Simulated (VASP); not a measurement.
Runs of VASP 6.6.1 on TiCo. The structure is that of space group Pm-3m (No. 221), or close to it. The cells are those of the table. 

```tsv
level	potentials or basis	cell	cutoff (eV)	smearing	k mesh for the DOS	second try	occupations for the DOS	pressure (GPa)	moment (μB)
PBE	VASP PAW PBE potentials, release 64 (Ti_sv, Co)	a = 3.024 Å, 2 atoms	520	gaussian 0.05 eV	-	-	-	(b)	0.91
PBE	VASP PAW PBE potentials, release 64 (Ti_sv, Co)	a = 2.985 Å, 2 atoms	400	gaussian 0.05 eV	18 × 18 × 18	not_converged	tetrahedron	-	0.85
LDA	VASP PAW LDA potentials, release 64 (Ti_sv, Co)	a = 2.985 Å, 2 atoms	520	gaussian 0.05 eV	-	-	-	-15.0	(a)
PBE	VASP PAW PBE potentials, release 64 (Ti_sv, Co)	a = 2.985 Å, 2 atoms	520	tetrahedron	-	-	-	-0.2	0.90
```

Alike in all rows: task single point; spin non-collinear, typed start, SOC; k mesh 12 × 12 × 12.

Q: Estimate the missing entries.

A: (a) 0.30; (b) -6.3.

Caveats: the cell stands under tension (at least some runs).

Time and hardware: 4 timed runs behind this (inputs of 2 atoms) took 5.6 to 15 min of wall time each, on 1 to 4 MPI ranks of various AMD EPYC and Intel Xeon processors. The hosts were shared with other jobs, which can slow a run.
